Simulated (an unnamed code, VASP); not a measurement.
# One calculation of ZrS2, two programs

File INCAR:

```
SYSTEM = ZrS2
PREC = Accurate
ENCUT = 400
EDIFF = 1E-6
ISMEAR = 0
SIGMA = 0.04
LREAL = .False.
LASPH = .True.
NELM = 120
ALGO = Normal
ISIF = 2
LWAVE = .False.
LCHARG = .False.
LDIPOL = .True.
IDIPOL = 3
DIPOL = 0.5 0.5 0.423
GGA = PE
IVDW = 13
NBANDS = 46
GGA_COMPAT = .False.
NELMDL = -8
```

Contents of KPOINTS:

```
regular mesh
0
Gamma
  6 6 1
  0 0 0
```

POSCAR

```
ZrS2
1.0
    0.0000000285      6.2852768400      0.0000000000
   -5.4432094275     -3.1426383953      0.0000000000
    0.0000000000      0.0000000000     21.1000000000
S Zr
6 3
Direct
    0.6666670000      0.6666670000      0.3534933965
    0.3340541168      1.0005216560      0.3534931957
    1.0002168333      0.3340838359      0.3534942336
    0.3330986026      0.3335314235      0.4926197852
    1.0006402357      0.6676508434      0.4926237507
    0.6671992352      1.0000954582      0.4926180317
    0.3336437830      0.6670889666      0.4230002410
    0.0003097329      0.0004248697      0.4228020115
    0.6669802033      0.3337567236      0.4227861342
```

Input for the unnamed code:

```yaml
crystal:
  lattice:
    - [2.85e-08, 6.28527684, 0.0]
    - [-5.4432094275, -3.1426383953, 0.0]
    - [0.0, 0.0, 21.1]
  atoms:
    - { symbol: S, position: [0.666667, 0.666667, 0.3534933965] }
    - { symbol: S, position: [0.3340541168, 1.000521656, 0.3534931957] }
    - { symbol: S, position: [1.0002168333, 0.3340838359, 0.3534942336] }
    - { symbol: Zr, position: [0.333643783, 0.6670889666, 0.423000241] }
    - { symbol: Zr, position: [0.0003097329, 0.0004248697, 0.4228020115] }
    - { symbol: Zr, position: [0.6669802033, 0.3337567236, 0.4227861342] }
    - { symbol: S, position: [0.3330986026, 0.3335314235, 0.4926197852] }
    - { symbol: S, position: [1.0006402357, 0.6676508434, 0.4926237507] }
    - { symbol: S, position: [0.6671992352, 1.0000954582, 0.4926180317] }
basis:
  ecutwfc: 420
kpoints:
  mp_grid: { grid: [6, 6, 1] }
hamiltonian:
  xc: pbe
  dispersion: d4
  pseudopotentials: { kind: paw, paw: { folder: soft_1 } }
scf:
  occupations: { method: gaussian, width: 0.04 }
  n_extra_bands: 9
  max_iter: 160
output:
  forces: true
  eigenvalues: true
  write_density: true
  write_potential: true
  elf: true
  volumetric_format: npy
efield:
  axis: 3
  dipole_correction: true
```

Alike in both runs: task single point; functional PBE; dispersion D4; k mesh 6 × 6 × 1; occupations gaussian, width 0.04 eV; no spin polarisation.

|  | VASP | unnamed code |
| --- | --- | --- |
| version | VASP 6.6.1 | unnamed code |
| potentials or method | VASP PAW PBE potentials, release 64 (S, Zr_sv), cutoff 400 eV | scalar-relativistic, plane waves, PAW |
| valence electrons in the cell | 72 | 72 |

VASP gave:

```
gap on the k mesh at the Fermi level (eV) : 1.04
least direct gap on the mesh (eV)         : 1.60
rms of the force components (eV/Å)        : 0.030
```

Task: Which values does the unnamed code return?

Result: gap on the k mesh at the Fermi level (eV): 1.04; least direct gap on the mesh (eV): 1.60; rms of the force components (eV/Å): 0.031.

The unnamed code's warnings: near symmetry operation missed by atoms.

Time and hardware:

|  | unnamed code | VASP |
| --- | --- | --- |
| wall time | 15 s | not given |
| run on | 4 threads | 1 core |
| processor | Intel Xeon Platinum 8488C (Sapphire Rapids) | AMD EPYC 7R13 |
| launch command | `dft run input.yaml --threads 4 --pin off --max-ram 10240MiB --backend cpu --events-out ev --progress --plain --runs-dir out` | `mpirun -np 1 vasp_std > vasp.out` |

Each time is that of a single run on a host shared with other jobs, which can slow it. A time includes anything else that the run computed. The unnamed code was a development build. These times show the scale of the cost.
